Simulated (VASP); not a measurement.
# ZnS: elastic constants with PBEsol

The system is ZnS.

```
Zn S
1.0
     0.00000    2.60429    2.60429
     2.60429    0.00000    2.60429
     2.60429    2.60429    0.00000
Zn S
1 1
Direct
  0.00000 0.00000 0.00000
  0.75000 0.75000 0.75000
```

| Property | Result |
| --- | --- |
| Program | VASP 6.6.1 |
| Task | elastic constants |
| Functional | PBEsol |
| Potentials or basis | VASP PAW PBE potentials, release 64 (Zn, S) |
| Cutoff | 600 eV |
| k mesh | 10 × 10 × 10 |
| Occupations | gaussian, width 0.01 eV |
| Spin | no spin polarisation |
| Dipole correction | no |
| Ions in elastic constants | relaxed |
| Further INCAR settings | ALGO = Normal; EDIFF = 1e-08; IBRION = 6; POTIM = 0.015; NSW = 1; ISIF = 3 |

The elastic constants C11, C12, C44 are 138, 101, 47 GPa and the voigt bulk modulus is 113 GPa. The highest phonon frequency at Γ, LO-TO splitting left out is 322 cm⁻¹.

Phonon frequencies in cm⁻¹ (negative: imaginary):
| q point | frequencies |
| --- | --- |
| (0.000, 0.000, 0.000) | 0 0 0 322 322 322 |

Elastic tensor in Voigt notation (GPa, in the Cartesian axes of the cell as first typed):
```
138 101 101   0   0   0
101 138 101   0   0   0
101 101 138   0   0   0
  0   0   0  47   0   0
  0   0   0   0  47   0
  0   0   0   0   0  47
```

Clamped-ion elastic tensor (GPa):
```
138 101 101   0   0   0
101 138 101   0   0   0
101 101 138   0   0   0
  0   0   0 100   0   0
  0   0   0   0 100   0
  0   0   0   0   0 100
```

Run time: 11 min on 1 thread of AMD EPYC 9R45 96-Core Processor (Zen 5), with other jobs on the host, peak memory 0.37 GiB.

Pressure term: the cell is under a pressure of 8.2 GPa, the mean of the first three numbers on OUTCAR's first "in kB" line. With IBRION = 6, VASP's tables follow a convention in which the nine constants of the upper-left block (C11, C12, …, C33) lack the cell's pressure, while stability, moduli and sound speeds follow from the slopes of stress against strain, which include it. So 8.2 GPa was added to those nine, and the others, such as C44, are unchanged. That makes C11 138 GPa in place of 130, and the Voigt bulk modulus 113 GPa in place of 105.

Caveat: the cell is under stress, which shifts elastic constants; the PAW data sets were made with another functional, which shifts forces and pressure a little.
